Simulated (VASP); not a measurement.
# SiNi3 (Pm-3m) in VASP: notebook

The runs below take SiNi3 through single point, with PBE, r2SCAN.

All numbers are computed with VASP 6.6.1; they aren't measurements. Logs are shortened: lines on timing, memory, paths and dates and some standing lists are left out, and cuts for length are marked.

### Step 1. The cell of the first run

The structure is cubic, space group Pm-3m (No. 221). Conventional cell: a = 3.542 Å, b = 3.542 Å, c = 3.542 Å, α = 90.00°, β = 90.00°, γ = 90.00°. Within 3.3 Å of Si (site symmetry m-3m) lie 12 Ni at 2.50 Å. Within 3.3 Å of Ni (site symmetry 4/mmm) lie 4 Si at 2.50 Å and 8 Ni at 2.50 Å. Ni (site symmetry 4/mmm) has 4 Si at 2.50 Å and 8 Ni at 2.50 Å within 3.3 Å.

### Step 2. Single point, PBE

INCAR reads:

```
PREC     = Accurate       # precision mode
ENCUT    = 600            # plane-wave cutoff, eV
EDIFF    = 1E-6           # SCF threshold, eV
ISMEAR   = -1             # smearing method
SIGMA    = 0.05           # smearing width, eV
LREAL    = False          # projectors in reciprocal space
LASPH    = True           # aspherical terms in the spheres
NELM     = 120            # most SCF steps
ALGO     = Normal         # electronic algorithm
ISIF     = 2              # what is computed and relaxed
LWAVE    = False          # write WAVECAR
LCHARG   = True           # write CHGCAR
GGA      = PE             # functional
LELF     = True           # ELF
LVHAR    = True         
NBANDS   = 44             # bands
GGA_COMPAT= False
```

KPOINTS reads:

```
regular mesh
0
Gamma
  4 8 8
```

POSCAR reads:

```
SiNi3
1.0
    7.0840000000      0.0000000000      0.0000000000
    0.0000000000      3.5420000000      0.0000000000
    0.0000000000      0.0000000000      3.5420000000
Si Ni
2 6
Direct
    0.0000000000      0.0000000000      0.0000000000
    0.5000000000      0.0000000000      0.0000000000
    0.0000000000      0.5000000000      0.5000000000
    0.2500000000      0.0000000000      0.5000000000
    0.2500000000      0.5000000000      0.0000000000
    0.5000000000      0.5000000000      0.5000000000
    0.7500000000      0.0000000000      0.5000000000
    0.7500000000      0.5000000000      0.0000000000
```

Potentials or basis: VASP PAW PBE potentials, release 64 (Si, Ni).

Run with:

```sh
$ cat potpaw_PBE.64/Si/POTCAR potpaw_PBE.64/Ni/POTCAR > POTCAR
$ mpirun -np 1 vasp_std > vasp.out
```

OUTCAR:

```text
PREC = Accurate
   ENCUT = 600
   EDIFF = 1E-6
   ISMEAR = -1
   LREAL = False
   LASPH = True
   NELM = 120
   ISIF = 2
   GGA = PE

 ion  position               nearest neighbor table
   1  0.000  0.000  0.000-   3 2.50   4 2.50   5 2.50   7 2.50   8 2.50   3 2.50   4 2.50   7 2.50
                             3 2.50   5 2.50   8 2.50   3 2.50
   2  0.500  0.000  0.000-   4 2.50   5 2.50   6 2.50   7 2.50   8 2.50   4 2.50   6 2.50   7 2.50
                             5 2.50   6 2.50   8 2.50   6 2.50
   3  0.000  0.500  0.500-   1 2.50   4 2.50   5 2.50   7 2.50   8 2.50   1 2.50   5 2.50   8 2.50
                             1 2.50   4 2.50   7 2.50   1 2.50
   4  0.250  0.000  0.500-   1 2.50   2 2.50   3 2.50   5 2.50   6 2.50   1 2.50   2 2.50   5 2.50
                             3 2.50   5 2.50   6 2.50   5 2.50
   5  0.250  0.500  0.000-   1 2.50   2 2.50   3 2.50   4 2.50   6 2.50   3 2.50   4 2.50   6 2.50
                             1 2.50   2 2.50   4 2.50   4 2.50
   6  0.500  0.500  0.500-   2 2.50   4 2.50   5 2.50   7 2.50   8 2.50   2 2.50   5 2.50   8 2.50
                             2 2.50   4 2.50   7 2.50   2 2.50
   7  0.750  0.000  0.500-   1 2.50   2 2.50   3 2.50   6 2.50   8 2.50   1 2.50   2 2.50   8 2.50
                             3 2.50   6 2.50   8 2.50   8 2.50
   8  0.750  0.500  0.000-   1 2.50   2 2.50   3 2.50   6 2.50   7 2.50   3 2.50   6 2.50   7 2.50
                             1 2.50   2 2.50   7 2.50   7 2.50

  LATTYP: Found a simple tetragonal cell.
 ALAT       =     3.5420000000
 C/A-ratio  =     2.0000000000

  Lattice vectors:

 A1 = (   0.0000000000,   3.5420000000,   0.0000000000)
 A2 = (   0.0000000000,   0.0000000000,   3.5420000000)
 A3 = (   7.0840000000,   0.0000000000,   0.0000000000)

Analysis of symmetry for initial positions (statically):
=====================================================================
 Subroutine PRICEL returns following result:

  LATTYP: Found a simple cubic cell.
 ALAT       =     3.5420000000

  Lattice vectors:

 A1 = (   3.5420000000,   0.0000000000,   0.0000000000)
 A2 = (   0.0000000000,   3.5420000000,   0.0000000000)
 A3 = (   0.0000000000,   0.0000000000,   3.5420000000)

   2 primitive cells build up your supercell.

 Routine SETGRP: Setting up the symmetry group for a
 simple tetragonal supercell.

 Subroutine GETGRP returns: Found 16 space group operations
 (whereof 16 operations were pure point group operations)
 out of a pool of 16 trial point group operations.

The static configuration has the point symmetry D_4h.

Analysis of symmetry for dynamics (positions and initial velocities):
=====================================================================
 Subroutine PRICEL returns following result:

  LATTYP: Found a simple cubic cell.
 ALAT       =     3.5420000000

  Lattice vectors:

 A1 = (   3.5420000000,   0.0000000000,   0.0000000000)
 A2 = (   0.0000000000,   3.5420000000,   0.0000000000)
 A3 = (   0.0000000000,   0.0000000000,   3.5420000000)

   2 primitive cells build up your supercell.

 Routine SETGRP: Setting up the symmetry group for a
 simple tetragonal supercell.

 Subroutine GETGRP returns: Found 16 space group operations
 (whereof 16 operations were pure point group operations)
 out of a pool of 16 trial point group operations.

The dynamic configuration has the point symmetry D_4h.

 Subroutine INISYM returns: Found 16 space group operations
 (whereof 16 operations are pure point group operations),
 and found     2 'primitive' translations

----------------------------------------------------------------------------------------

                                     Primitive cell

  volume of cell :      44.4371

  direct lattice vectors                    reciprocal lattice vectors
     3.542000000  0.000000000  0.000000000     0.282326369  0.000000000  0.000000000
     0.000000000  3.542000000  0.000000000     0.000000000  0.282326369  0.000000000
     0.000000000  0.000000000  3.542000000     0.000000000  0.000000000  0.282326369

  length of vectors
     3.542000000  3.542000000  3.542000000     0.282326369  0.282326369  0.282326369

  position of ions in fractional coordinates (direct lattice)
     0.000000000  0.000000000  0.000000000
     0.000000000  0.500000000  0.500000000
     0.500000000  0.000000000  0.500000000
     0.500000000  0.500000000  0.000000000

  ion indices of the primitive-cell ions
   primitive index   ion index
                 1           1
                 2           3
                 3           4
                 4           5

----------------------------------------------------------------------------------------

 KPOINTS: regular mesh

Automatic generation of k-mesh.
 Grid dimensions read from file:
 generate k-points for:    4    8    8

 Generating k-lattice:

  Cartesian coordinates                     Fractional coordinates (reciprocal lattice)
     0.035290796  0.000000000  0.000000000     0.250000000  0.000000000  0.000000000
     0.000000000  0.035290796  0.000000000     0.000000000  0.125000000  0.000000000
     0.000000000  0.000000000  0.035290796     0.000000000  0.000000000  0.125000000

  Length of vectors
     0.035290796  0.035290796  0.035290796

  Shift w.r.t. Gamma in fractional coordinates (k-lattice)
     0.000000000  0.000000000  0.000000000

 Subroutine IBZKPT returns following result:
 ===========================================

 Found     45 irreducible k-points:

 Following reciprocal coordinates:
            Coordinates               Weight
  0.000000  0.000000  0.000000      1.000000
  0.250000  0.000000  0.000000      2.000000
  0.500000  0.000000  0.000000      1.000000
  0.000000  0.125000  0.000000      4.000000
  0.250000  0.125000  0.000000      8.000000
  0.500000  0.125000  0.000000      4.000000
[... 16 lines left out ...]
  0.250000  0.375000  0.125000     16.000000
  0.500000  0.375000  0.125000      8.000000
 [... further k-points ...]
   k-points           NKPTS =     45   k-points in BZ     NKDIM =     45   number of bands    NBANDS=     44
   number of dos      NEDOS =    301   number of ions     NIONS =      8
   total plane-waves  NPLWV =  47040
   dimension x,y,z NGX =    60 NGY =   28 NGZ =   28
   dimension x,y,z NGXF=   120 NGYF=   56 NGZF=   56
   ions per type =               2   6
   NGX,Y,Z   is equivalent  to a cutoff of  14.08, 13.14, 13.14 a.u.
   NGXF,Y,Z  is equivalent  to a cutoff of  28.16, 26.28, 26.28 a.u.
 SYSTEM =  unknown system
   PREC   = accura    normal or accurate (medium, high low for compatibility)
   ISTART =      0    job   : 0-new  1-cont  2-samecut
   ICHARG =      2    charge: 1-file 2-atom 10-const
   ISPIN  =      1    spin polarized calculation?
   LNONCOLLINEAR =      F non collinear calculations
   LSORBIT =      F    spin-orbit coupling
   LASPH  =      T    aspherical Exc in radial PAW
   ENCUT  =  600.0 eV  44.10 Ry    6.64 a.u.  14.15  7.07  7.07*2*pi/ulx,y,z
   NELM   =    120;   NELMIN=  2; NELMDL= -5     # of ELM steps
   EDIFF  = 0.1E-05   stopping-criterion for ELM
   LREAL  =      F    real-space projection
   EDIFFG = 0.1E-04   stopping-criterion for IOM
   NSW    =      0    number of steps for IOM
   IBRION =     -1    ionic relax: 0-MD 1-quasi-New 2-CG
   NFREE  =      0    steps in history (QN), initial steepest desc. (CG)
   ISIF   =      2    stress and relaxation
   ISYM   =      2    0-nonsym 1-usesym 2-fastsym
   POTIM  = 0.5000    time-step for ionic-motion
   TEBEG  =    0.0;   TEEND  =   0.0 temperature during run
   PSTRESS=    0.0 pullay stress
   NELECT =      68.0000    total number of electrons
   NUPDOWN=      -1.0000    fix difference up-down
   EMIN   =  10.00;   EMAX   =-10.00  energy-range for DOS
   EFERMI =   0.00;   METHOD = LEGACY
   ISMEAR =    -1;   SIGMA  =   0.05  broadening in eV -4-tet -1-fermi 0-gaus
   EFERMI_NEDOS =   21; number of points for ismear=-14 and -15
   IALGO  =     38    algorithm
   IMIX   =      4    mixing-type and parameters
     AMIX     =   0.40;   BMIX     =  1.00
     AMIX_MAG =   1.60;   BMIX_MAG =  1.00
  volume/ion in A,a.u.               =      11.11        74.97
  Fermi-wavevector in a.u.,A,eV,Ry     =   1.497336  2.829555 30.504465  2.242015
  Thomas-Fermi vector in A             =   2.609237
   LORBIT       =      0    0 simple, 1 ext, 2 COOP (PROOUT), +10 PAW based schemes
   GGA     = PE    functional components
   LHFCALC =     F    Hartree Fock is set to
   AEXX    =    0.0000 exact exchange contribution
   IVDW    =     0    specifies the selected vdW correction
   LEPSILON=     F    determine dielectric tensor
   LRPA    =     F    only Hartree local field effects (RPA)
 non-spin polarized calculation
  energy-cutoff  :      600.00
  volume of cell :       88.87
 maximum number of plane-waves:      2996
 NGX is ok and might be reduce to    60

 number of electron      67.9999974 magnetization

 Free energy of the ion-electron system (eV)
  ---------------------------------------------------
  ext. energy  EPLUGINS =         0.00000000
  ---------------------------------------------------
  free energy    TOTEN  =       -47.32348964 eV

  energy without entropy =      -47.28619910  energy(sigma->0) =      -47.30484437

 E-fermi :  10.2056     XC(G=0): -12.9307

 val. band max:       10.1427198134   @ k =   0.2500   0.1250   0.0000
 cond. band min:      10.2139887295   @ k =   0.0000   0.3750   0.3750
 fundamental gap:      0.0712689161
 Fermi energy:        10.2055794419

 k-point     1 :       0.0000    0.0000    0.0000
  band No.  band energies     occupation
      1      -1.4823      2.00000
      2       0.4994      2.00000
      3       2.6900      2.00000
      4       5.5236      2.00000
      5       6.3341      2.00000
      6       6.3341      2.00000
[... 36 lines left out ...]
     43      16.1216      0.00000
     44      16.3892      0.00000

 k-point     2 :       0.2500    0.0000    0.0000
  band No.  band energies     occupation
      1      -1.3048      2.00000
      2      -0.0308      2.00000
      3       3.4473      2.00000
      4       5.5254      2.00000
      5       6.0891      2.00000
      6       6.3507      2.00000
[... 36 lines left out ...]
     43      16.4961      0.00000
     44      16.4961      0.00000

 k-point     3 :       0.5000    0.0000    0.0000
  band No.  band energies     occupation
      1      -0.7907      2.00000
      2      -0.7907      2.00000
      3       4.7618      2.00000
      4       4.7618      2.00000
      5       6.0587      2.00000
      6       6.0587      2.00000
[... 36 lines left out ...]
     43      18.1404      0.00000
     44      18.1417      0.00000

 k-point     4 :       0.0000    0.1250    0.0000
  band No.  band energies     occupation
      1      -1.3048      2.00000
      2       0.6411      2.00000
      3       2.8537      2.00000
      4       5.5254      2.00000
      5       6.0891      2.00000
      6       6.3171      2.00000
[... 882 lines left out ...]
     43      16.7289      0.00000
     44      17.2374      0.00000

 k-point    23 :       0.2500    0.3750    0.1250
  band No.  band energies     occupation
      1       0.2768      2.00000
      2       1.3089      2.00000
      3       3.7266      2.00000
      4       4.4655      2.00000
      5       4.7017      2.00000
      6       6.0949      2.00000
[... 36 lines left out ...]
     43      16.9208      0.00000
     44      16.9410      0.00000

 k-point    24 :       0.5000    0.3750    0.1250
  band No.  band energies     occupation
      1       0.7080      2.00000
      2       0.7080      2.00000
      3       4.0974      2.00000
      4       4.0974      2.00000
      5       5.4805      2.00000
      6       5.4805      2.00000
[... 36 lines left out ...]
     43      17.5260      0.00000
     44      17.5260      0.00000

 [... further k-points ...]

------------------------ aborting loop because EDIFF is reached ----------------------------------------

  FORCE on cell =-STRESS in cart. coord.  units (eV):
  Direction    XX          YY          ZZ          XY          YZ          ZX
  --------------------------------------------------------------------------------------
  -------------------------------------------------------------------------------------
  Total       -3.3451038     -3.3452734     -3.3452734      0.0000000      0.0000000      0.0000000
  in kB      -60.3037763    -60.3068343    -60.3068343      0.0000000      0.0000000      0.0000000
  external PRESSURE =     -60.3058150 kB  Pullay stress =       0.0000000 kB

 VOLUME and BASIS-vectors are now :
 -----------------------------------------------------------------------------
  energy-cutoff  :      600.00
  volume of cell :       88.87
      direct lattice vectors                 reciprocal lattice vectors
     7.084000000  0.000000000  0.000000000     0.141163185  0.000000000  0.000000000
     0.000000000  3.542000000  0.000000000     0.000000000  0.282326369  0.000000000
     0.000000000  0.000000000  3.542000000     0.000000000  0.000000000  0.282326369

 POSITION                                       TOTAL-FORCE (eV/Angst)
 -----------------------------------------------------------------------------------
      0.00000      0.00000      0.00000        -0.000000     -0.000000      0.000000
      3.54200      0.00000      0.00000        -0.000000     -0.000000      0.000000
      0.00000      1.77100      1.77100        -0.000000     -0.000000      0.000000
      1.77100      0.00000      1.77100         0.000000     -0.000000     -0.000000
      1.77100      1.77100      0.00000        -0.000000      0.000000      0.000000
      3.54200      1.77100      1.77100        -0.000000     -0.000000      0.000000
      5.31300      0.00000      1.77100        -0.000000     -0.000000     -0.000000
      5.31300      1.77100      0.00000        -0.000000      0.000000      0.000000
 -----------------------------------------------------------------------------------
    total drift:                                0.000000     -0.000000     -0.000000

  FREE ENERGIE OF THE ION-ELECTRON SYSTEM (eV)
  ---------------------------------------------------
  free  energy   TOTEN  =       -47.3234896426 eV

  energy  without entropy=      -47.2861991039  energy(sigma->0) =      -47.30484437
```

It took 5.8 min on 1 thread of Oxide Virtual Turin-like, shared host; peak memory 0.28 GiB.

Results:

```
Free energy            : -47.3235 eV
Pressure               : -6.0 GPa
Band gap on the k mesh : zero (bands 34 and 35 overlap by 0.23 eV)
```

Caveat: the cell stands under tension.

### Step 3. Single point, r2SCAN

POSCAR is that of step 2.

INCAR.step1 reads:

```
PREC = Accurate
ENCUT = 660
ISMEAR = -1
SIGMA = 0.05
LREAL = False
LASPH = True
NELM = 120
NBANDS = 44
GGA = PE
ALGO = Normal
EDIFF = 1E-5
LWAVE = True
LCHARG = False
GGA_COMPAT = False
```

INCAR.step2 reads:

```
PREC = Accurate
ENCUT = 660
EDIFF = 1E-6
ISMEAR = -1
SIGMA = 0.05
LREAL = False
LASPH = True
NELM = 120
ALGO = Normal
ISIF = 2
LWAVE = False
LCHARG = True
METAGGA = R2SCAN
LMIXTAU = True
LELF = True
LVHAR = True
NBANDS = 44
ISTART = 1
GGA_COMPAT = False
```

KPOINTS reads:

```
Automatic mesh
0
Gamma
  4 8 8
```

Potentials or basis: VASP PAW PBE potentials, release 64 (Si, Ni).

Run with:

```sh
$ cat potpaw_PBE.64/Si/POTCAR potpaw_PBE.64/Ni/POTCAR > POTCAR
$ cp INCAR.step1 INCAR
$ mpirun -np 1 vasp_std > vasp.out
$ cp INCAR.step2 INCAR
$ mpirun -np 1 vasp_std > vasp.out
```

Wall time 15 min (1 thread of Oxide Virtual Turin-like, shared host); peak memory 0.33 GiB.

The run converged. Its results:

```yaml
Free_energy: -92.5259 eV
Pressure: -13.3 GPa
Band_gap_on_the_k_mesh: zero (bands 34 and 35 overlap by 0.25 eV)
```

Levels at points of the mesh, in eV from the Fermi level:
| k point | band 30 | band 31 | band 32 | band 33 | band 34 | band 35 | band 36 | band 37 | band 38 | band 39 |
| --- | --- | --- | --- | --- | --- | --- | --- | --- | --- | --- |
| (0.00, 0.00, 0.00) | -0.70 | -0.63 | -0.35 | 0.04 | 0.04 | 0.04 | 0.04 | 3.64 | 3.64 | 4.97 |
| (0.50, 0.00, 0.00) | -0.73 | -0.59 | -0.59 | 0.04 | 0.04 | 1.39 | 1.39 | 1.39 | 1.39 | 5.50 |
| (0.00, 0.50, 0.00) | -1.11 | -1.00 | -0.91 | -0.63 | 0.04 | 0.62 | 0.62 | 3.64 | 3.64 | 5.42 |
| (0.50, 0.50, 0.00) | -0.88 | -0.84 | -0.84 | -0.44 | -0.44 | 1.36 | 1.36 | 2.08 | 2.08 | 4.34 |
| (0.00, 0.50, 0.50) | -1.11 | -1.00 | -0.91 | -0.38 | -0.22 | -0.22 | -0.22 | 0.62 | 0.62 | 1.22 |
| (0.50, 0.50, 0.50) | -1.08 | -1.05 | -1.05 | -0.48 | -0.48 | 0.19 | 0.19 | 0.19 | 0.19 | 2.51 |

Caveat: the cell stands under tension; the PAW data sets were made with another functional, which shifts forces and pressure a little. Spin polarisation is off, so any magnetic state and its effect on volume and gap are missing.

The gap in the log of VASP goes by the Fermi energy; the results here count the filled bands.